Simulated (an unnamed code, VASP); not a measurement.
**One calculation of Sr, two programs**

```
Sr
1.0
     4.24535    0.00000    0.00000
    -2.12268    3.67658    0.00000
     0.00000    0.00000    6.94425
Sr
2
Cartesian
  0.0000 2.4511 1.7361
  2.1227 1.2255 5.2082
```

Change from the starting cell: strain -0.015 along x and y, -0.015 along z, atoms carried along.

Alike in both runs: task single point; functional r2SCAN; k mesh 12 × 12 × 8; occupations gaussian, width 0.15 eV; no spin polarisation.

```csv
,VASP,unnamed code
version,VASP 6.6.1,unnamed code
potentials or method,"VASP PAW PBE potentials, release 64 (Sr_sv)","scalar-relativistic, plane waves, PAW"
plane-wave cutoff (eV),520,500
valence electrons in the cell,20,20
```

|  | VASP | unnamed code | unnamed code less VASP |
| --- | --- | --- | --- |
| gap on the k mesh at the Fermi level (eV) | none | none | - |
| pressure (GPa) | 0.7 | 0.7 | -0.02 |
| traceless stress, the component that is largest in VASP (GPa) | 0.17 | 0.17 | -0.002 |

VASP's potentials were made for PBE, not for r2SCAN. A gap of «none» marks a metal or a gap that the smearing closes. With one functional, cell and mesh, what is left measures potentials, basis and numerics.

Run times:

- unnamed code: 18 s of wall time on 1 thread of an Arm Neoverse V2, started by `dft run input.yaml --threads 1 --pin off --max-ram 2560MiB --backend cpu --events-out ev --progress --plain --runs-dir out`.

Each time is that of a single run on a host shared with other jobs, which can slow it. A run may also have computed things that aren't shown. The unnamed code was a development build.
